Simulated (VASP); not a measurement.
# SnTe (Fm-3m) in VASP: single point with PBE

Aim: the single point of SnTe with PBE.

Program: VASP 6.6.1. These are calculated values, not measurements. Logs are shortened: lines on timing, memory, paths and dates and some standing lists are left out, and cuts for length are marked.

### 1 The cell of the first run

It takes space group Fm-3m (No. 225, cubic). Conventional cell: a = 6.410 Å, b = 6.410 Å, c = 6.410 Å, α = 90.00°, β = 90.00°, γ = 90.00°. Sn (site symmetry m-3m) has 6 Te at 3.20 Å within 4.2 Å. Within 4.2 Å of Te (site symmetry m-3m) lie 6 Sn at 3.20 Å.

### 2 Single point, PBE

Input file INCAR:

```
SYSTEM = SnTe
PREC     = Accurate       ! precision mode
ENCUT    = 500            ! plane-wave cutoff, eV
EDIFF    = 1E-6           ! SCF threshold, eV
ISMEAR   = 0              ! smearing method
SIGMA    = 0.01           ! smearing width, eV
LREAL    = .FALSE.        ! projectors in reciprocal space
LASPH    = .TRUE.         ! aspherical terms in the spheres
NELM     = 120            ! most SCF steps
ALGO     = Normal         ! electronic algorithm
ISIF     = 2              ! what is computed and relaxed
LWAVE    = .FALSE.        ! write WAVECAR
LCHARG   = .FALSE.        ! write CHGCAR
GGA      = PE             ! functional
NBANDS   = 17             ! bands
GGA_COMPAT= .FALSE.
```

Input file KPOINTS:

```
regular mesh
0
G
  10 10 10
  0 0 0
```

Input file POSCAR:

```
SnTe
1.0
    0.0000000000      3.2049117435      3.2049117435
    3.2049117435      0.0000000000      3.2049117435
    3.2049117435      3.2049117435      0.0000000000
Sn Te
1 1
Direct
    0.0000000000      0.0000000000      0.0000000000
    0.5000000000      0.5000000000      0.5000000000
```

Potentials or basis: VASP PAW PBE potentials, release 64 (Sn_d, Te).

Command:

```
cat potpaw_PBE.64/Sn_d/POTCAR potpaw_PBE.64/Te/POTCAR > POTCAR
mpirun -np 1 vasp_std > vasp.out
```

OUTCAR:

```text
SYSTEM = SnTe
   PREC = Accurate
   ENCUT = 500
   EDIFF = 1E-6
   ISMEAR = 0
   LREAL = .FALSE.
   LASPH = .TRUE.
   NELM = 120
   ISIF = 2
   GGA = PE

 ion  position               nearest neighbor table
   1  0.000  0.000  0.000-   2 3.20   2 3.20   2 3.20   2 3.20   2 3.20   2 3.20
   2  0.500  0.500  0.500-   1 3.20   1 3.20   1 3.20   1 3.20   1 3.20   1 3.20

  LATTYP: Found a face centered cubic cell.
 ALAT       =     6.4098234870

  Lattice vectors:

 A1 = (   0.0000000000,   3.2049117435,   3.2049117435)
 A2 = (   3.2049117435,   0.0000000000,   3.2049117435)
 A3 = (   3.2049117435,   3.2049117435,   0.0000000000)

Analysis of symmetry for initial positions (statically):
=====================================================================
 Subroutine PRICEL returns:
 Original cell was already a primitive cell.

 Routine SETGRP: Setting up the symmetry group for a
 face centered cubic supercell.

 Subroutine GETGRP returns: Found 48 space group operations
 (whereof 48 operations were pure point group operations)
 out of a pool of 48 trial point group operations.

The static configuration has the point symmetry O_h .

Analysis of symmetry for dynamics (positions and initial velocities):
=====================================================================
 Subroutine PRICEL returns:
 Original cell was already a primitive cell.

 Routine SETGRP: Setting up the symmetry group for a
 face centered cubic supercell.

 Subroutine GETGRP returns: Found 48 space group operations
 (whereof 48 operations were pure point group operations)
 out of a pool of 48 trial point group operations.

The dynamic configuration has the point symmetry O_h .

 Subroutine INISYM returns: Found 48 space group operations
 (whereof 48 operations are pure point group operations),
 and found     1 'primitive' translations

----------------------------------------------------------------------------------------

                                     Primitive cell

  volume of cell :      65.8382

  direct lattice vectors                    reciprocal lattice vectors
     0.000000000  3.204911743  3.204911743    -0.156010536  0.156010536  0.156010536
     3.204911743  0.000000000  3.204911743     0.156010536 -0.156010536  0.156010536
     3.204911743  3.204911743  0.000000000     0.156010536  0.156010536 -0.156010536

  length of vectors
     4.532429654  4.532429654  4.532429654     0.270218175  0.270218175  0.270218175

  position of ions in fractional coordinates (direct lattice)
     0.000000000  0.000000000  0.000000000
     0.500000000  0.500000000  0.500000000

  ion indices of the primitive-cell ions
   primitive index   ion index
                 1           1
                 2           2

----------------------------------------------------------------------------------------

 KPOINTS: regular mesh

Automatic generation of k-mesh.
 Grid dimensions read from file:
 generate k-points for:   10   10   10

 Generating k-lattice:

  Cartesian coordinates                     Fractional coordinates (reciprocal lattice)
    -0.015601054  0.015601054  0.015601054     0.100000000  0.000000000  0.000000000
     0.015601054 -0.015601054  0.015601054     0.000000000  0.100000000  0.000000000
     0.015601054  0.015601054 -0.015601054     0.000000000  0.000000000  0.100000000

  Length of vectors
     0.027021818  0.027021818  0.027021818

  Shift w.r.t. Gamma in fractional coordinates (k-lattice)
     0.000000000  0.000000000  0.000000000

 Subroutine IBZKPT returns following result:
 ===========================================

 Found     47 irreducible k-points:

 Following reciprocal coordinates:
            Coordinates               Weight
  0.000000  0.000000  0.000000      1.000000
  0.100000  0.000000  0.000000      8.000000
  0.200000  0.000000  0.000000      8.000000
  0.300000  0.000000  0.000000      8.000000
  0.400000  0.000000  0.000000      8.000000
  0.500000  0.000000  0.000000      4.000000
[... 16 lines left out ...]
  0.300000  0.300000  0.000000      6.000000
  0.400000  0.300000  0.000000     24.000000
 [... further k-points ...]
   k-points           NKPTS =     47   k-points in BZ     NKDIM =     47   number of bands    NBANDS=     17
   number of dos      NEDOS =    301   number of ions     NIONS =      2
   total plane-waves  NPLWV =  46656
   dimension x,y,z NGX =    36 NGY =   36 NGZ =   36
   dimension x,y,z NGXF=    72 NGYF=   72 NGZF=   72
   ions per type =               1   1
   NGX,Y,Z   is equivalent  to a cutoff of  13.20, 13.20, 13.20 a.u.
   NGXF,Y,Z  is equivalent  to a cutoff of  26.41, 26.41, 26.41 a.u.
 SYSTEM =  SnTe
   PREC   = accura    normal or accurate (medium, high low for compatibility)
   ISTART =      0    job   : 0-new  1-cont  2-samecut
   ICHARG =      2    charge: 1-file 2-atom 10-const
   ISPIN  =      1    spin polarized calculation?
   LNONCOLLINEAR =      F non collinear calculations
   LSORBIT =      F    spin-orbit coupling
   LASPH  =      T    aspherical Exc in radial PAW
   ENCUT  =  500.0 eV  36.75 Ry    6.06 a.u.   8.26  8.26  8.26*2*pi/ulx,y,z
   NELM   =    120;   NELMIN=  2; NELMDL= -5     # of ELM steps
   EDIFF  = 0.1E-05   stopping-criterion for ELM
   LREAL  =      F    real-space projection
   EDIFFG = 0.1E-04   stopping-criterion for IOM
   NSW    =      0    number of steps for IOM
   IBRION =     -1    ionic relax: 0-MD 1-quasi-New 2-CG
   NFREE  =      0    steps in history (QN), initial steepest desc. (CG)
   ISIF   =      2    stress and relaxation
   ISYM   =      2    0-nonsym 1-usesym 2-fastsym
   POTIM  = 0.5000    time-step for ionic-motion
   TEBEG  =    0.0;   TEEND  =   0.0 temperature during run
   PSTRESS=    0.0 pullay stress
   NELECT =      20.0000    total number of electrons
   NUPDOWN=      -1.0000    fix difference up-down
   EMIN   =  10.00;   EMAX   =-10.00  energy-range for DOS
   EFERMI =   0.00;   METHOD = LEGACY
   ISMEAR =     0;   SIGMA  =   0.01  broadening in eV -4-tet -1-fermi 0-gaus
   EFERMI_NEDOS =   21; number of points for ismear=-14 and -15
   IALGO  =     38    algorithm
   IMIX   =      4    mixing-type and parameters
     AMIX     =   0.40;   BMIX     =  1.00
     AMIX_MAG =   1.60;   BMIX_MAG =  1.00
  volume/ion in A,a.u.               =      32.92       222.15
  Fermi-wavevector in a.u.,A,eV,Ry     =   1.100505  2.079653 16.478174  1.211112
  Thomas-Fermi vector in A             =   2.236917
   LORBIT       =      0    0 simple, 1 ext, 2 COOP (PROOUT), +10 PAW based schemes
   GGA     = PE    functional components
   LHFCALC =     F    Hartree Fock is set to
   AEXX    =    0.0000 exact exchange contribution
   IVDW    =     0    specifies the selected vdW correction
   LEPSILON=     F    determine dielectric tensor
   LRPA    =     F    only Hartree local field effects (RPA)
 non-spin polarized calculation
 Gauss-broadening in eV      SIGMA  =   0.01
  energy-cutoff  :      500.00
  volume of cell :       65.84
 maximum number of plane-waves:      1695
 NGX is ok and might be reduce to    36

 number of electron      20.0000005 magnetization

 Free energy of the ion-electron system (eV)
  ---------------------------------------------------
  ext. energy  EPLUGINS =         0.00000000
  ---------------------------------------------------
  free energy    TOTEN  =        -7.56495184 eV

  energy without entropy =       -7.56495178  energy(sigma->0) =       -7.56495181

 E-fermi :   6.3526     XC(G=0):  -9.2659

 val. band max:        6.3269358677   @ k =   0.5000   0.0000   0.0000
 cond. band min:       6.3783440703   @ k =   0.5000   0.0000   0.0000
 fundamental gap:      0.0514082027
 Fermi energy:         6.3526399675

 k-point     1 :       0.0000    0.0000    0.0000
  band No.  band energies     occupation
      1     -15.5532      2.00000
      2     -15.5532      2.00000
      3     -15.5503      2.00000
      4     -15.5503      2.00000
      5     -15.5503      2.00000
      6      -6.1016      2.00000
[... 9 lines left out ...]
     16      11.1760      0.00000
     17      13.1560      0.00000

 k-point     2 :       0.1000    0.0000    0.0000
  band No.  band energies     occupation
      1     -15.5535      2.00000
      2     -15.5535      2.00000
      3     -15.5501      2.00000
      4     -15.5498      2.00000
      5     -15.5498      2.00000
      6      -6.0235      2.00000
[... 9 lines left out ...]
     16      11.3753      0.00000
     17      13.7619      0.00000

 k-point     3 :       0.2000    0.0000    0.0000
  band No.  band energies     occupation
      1     -15.5545      2.00000
      2     -15.5545      2.00000
      3     -15.5497      2.00000
      4     -15.5484      2.00000
      5     -15.5484      2.00000
      6      -5.7986      2.00000
[... 9 lines left out ...]
     16      11.9343      0.00000
     17      15.1325      0.00000

 k-point     4 :       0.3000    0.0000    0.0000
  band No.  band energies     occupation
      1     -15.5558      2.00000
      2     -15.5558      2.00000
      3     -15.5493      2.00000
      4     -15.5466      2.00000
      5     -15.5466      2.00000
      6      -5.4635      2.00000
[... 9 lines left out ...]
     16      12.8166      0.00000
     17      16.7772      0.00000
[... 343 lines left out ...]
      1     -15.5560      2.00000
      2     -15.5557      2.00000
      3     -15.5489      2.00000
      4     -15.5472      2.00000
      5     -15.5459      2.00000
      6      -5.3566      2.00000
[... 9 lines left out ...]
     16      14.3089      0.00000
     17      14.7517      0.00000

 k-point    23 :       0.3000    0.3000    0.0000
  band No.  band energies     occupation
      1     -15.5613      2.00000
      2     -15.5522      2.00000
      3     -15.5508      2.00000
      4     -15.5447      2.00000
      5     -15.5447      2.00000
      6      -5.2771      2.00000
[... 9 lines left out ...]
     16      14.8346      0.00000
     17      14.8434      0.00000

 k-point    24 :       0.4000    0.3000    0.0000
  band No.  band energies     occupation
      1     -15.5628      2.00000
      2     -15.5521      2.00000
      3     -15.5509      2.00000
      4     -15.5438      2.00000
      5     -15.5434      2.00000
      6      -5.0277      2.00000
[... 9 lines left out ...]
     16      15.4119      0.00000
     17      15.8640      0.00000

 [... further k-points ...]

------------------------ aborting loop because EDIFF is reached ----------------------------------------

  FORCE on cell =-STRESS in cart. coord.  units (eV):
  Direction    XX          YY          ZZ          XY          YZ          ZX
  --------------------------------------------------------------------------------------
  -------------------------------------------------------------------------------------
  Total       -0.0173551     -0.0173551     -0.0173551     -0.0000000      0.0000000      0.0000000
  in kB       -0.4223385     -0.4223385     -0.4223385     -0.0000000      0.0000000      0.0000000
  external PRESSURE =      -0.4223385 kB  Pullay stress =       0.0000000 kB

 VOLUME and BASIS-vectors are now :
 -----------------------------------------------------------------------------
  energy-cutoff  :      500.00
  volume of cell :       65.84
      direct lattice vectors                 reciprocal lattice vectors
     0.000000000  3.204911743  3.204911743    -0.156010536  0.156010536  0.156010536
     3.204911743  0.000000000  3.204911743     0.156010536 -0.156010536  0.156010536
     3.204911743  3.204911743  0.000000000     0.156010536  0.156010536 -0.156010536

 POSITION                                       TOTAL-FORCE (eV/Angst)
 -----------------------------------------------------------------------------------
      0.00000      0.00000      0.00000         0.000000      0.000000      0.000000
      3.20491      3.20491      3.20491        -0.000000     -0.000000     -0.000000
 -----------------------------------------------------------------------------------
    total drift:                               -0.000000      0.000000      0.000000

  FREE ENERGIE OF THE ION-ELECTRON SYSTEM (eV)
  ---------------------------------------------------
  free  energy   TOTEN  =        -7.5649518430 eV

  energy  without entropy=       -7.5649517820  energy(sigma->0) =       -7.56495181
```

Wall time 37 s (1 thread of Intel Xeon 8481C, shared host); peak memory 0.23 GiB.

Results:

```
Free energy            : -7.5650 eV
Pressure               : 0.0 GPa
Band gap on the k mesh : 0.05 eV
```

Caveat: semilocal functionals underestimate gaps, and a narrow one can read as zero; spin-orbit coupling is left out, which moves the levels of the heavy elements.
